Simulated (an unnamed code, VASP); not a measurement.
## CaCr3Bi in VASP and in the unnamed code

INCAR

```
  ALGO = Normal
  EDIFF = 1E-7
  EDIFFG = -0.04
  ENCUT = 500
  GGA = PE
  GGA_COMPAT = False
  IBRION = 2
  ISIF = 3
  ISMEAR = 0
  ISPIN = 2
  LASPH = True
  LCHARG = False
  LMAXMIX = 4
  LORBIT = 11
  LREAL = False
  LWAVE = False
  MAGMOM = 0 1.95 1.95 1.95 0
  NELM = 200
  NELMIN = 4
  NSW = 90
  PREC = Accurate
  SIGMA = 0.1
```

The input KPOINTS:

```
k-points
0
Gamma
  4 4 4
```

The input POSCAR:

```
CaCr3Bi
1.0
    4.4688099163      0.0000000000      0.0000000000
    0.0000000000      4.4688099163      0.0000000000
    0.0000000000      0.0000000000      4.4688099163
Ca Cr Bi
1 3 1
Direct
    0.0000000000      0.0000000000      0.0000000000
    0.0000000000      0.5000000000      0.5000000000
    0.5000000000      0.0000000000      0.5000000000
    0.5000000000      0.5000000000      0.0000000000
    0.5000000000      0.5000000000      0.5000000000
```

Input for the unnamed code:

```yaml
crystal:
  lattice:
    - [4.4688099163, 0.0, 0.0]
    - [0.0, 4.4688099163, 0.0]
    - [0.0, 0.0, 4.4688099163]
  atoms:
    - { symbol: Ca, position: [0.0, 0.0, 0.0] }
    - { symbol: Cr, position: [0.0, 0.5, 0.5], spin: 1.95 }
    - { symbol: Cr, position: [0.5, 0.0, 0.5], spin: 1.95 }
    - { symbol: Cr, position: [0.5, 0.5, 0.0], spin: 1.95 }
    - { symbol: Bi, position: [0.5, 0.5, 0.5] }
basis:
  ecutwfc: 420
kpoints:
  mp_grid: { grid: [4, 4, 4] }
hamiltonian:
  xc: pbe
scf:
  occupations: { method: gaussian, width: 0.1 }
  lower_state_search: "off"
output:
  forces: true
  stress: true
  eigenvalues: true
  populations: true
magnetization:
  spin_polarized: true
relax:
  adjacent_minimum: "off"
  f_tol: 0.04
  max_steps: 70
  cell: { stress_tol: 0.4 }
```

Alike in both runs: task relaxation of cell and atoms; functional PBE; k mesh 4 × 4 × 4; occupations gaussian, width 0.1 eV; collinear spin.

```csv
,VASP,unnamed code
version,VASP 6.6.1,unnamed code
potentials or method,"VASP PAW PBE potentials, release 64 (Ca_sv, Cr_pv, Bi_d), cutoff 500 eV","scalar-relativistic, plane waves, PAW"
valence electrons in the cell,61,67
```

```tsv
	VASP	unnamed code	unnamed code less VASP
gap on the k mesh at the Fermi level, each at its own relaxed structure (eV)	none	none	-
net moment per atom (μB)	2.63	2.64	+0.009
size of the moment on the site where the two differ most (μB)	3.89	3.78	-0.108
relaxed volume (Å³/atom)	30.21	30.37	+0.155
relaxed cell length with the largest relative difference (Å)	5.326	5.335	+0.0091
```

Site moments also hang on the region over which each program counts them. A gap of «none» marks a metal or a gap that the smearing closes. VASP's potentials hold 61 valence electrons a cell and the unnamed code's 67, so a difference there can come from the potentials and not from the codes.

Spin-orbit coupling is off throughout. Noted on VASP's run: the volume moved by over 15 %; too few bands were computed for a metal, which touches its energy and stress.

Cost of the runs:

|  | VASP | unnamed code |
| --- | --- | --- |
| wall time | not given | 73 s |
| run on | 1 core | 1 thread |
| processor | Intel Xeon 8259CL | Arm Neoverse V1 |
| launch command | `mpirun -np 1 vasp_std > vasp.out` | `dft run input.yaml --threads 1 --pin off --max-ram 2560MiB --backend cpu --events-out ev --progress --plain --runs-dir out` |

Each time is that of a single run on a shared host, so it is rough. The unnamed code's time covers its whole relaxation, of 9 steps. The unnamed code was a development build.
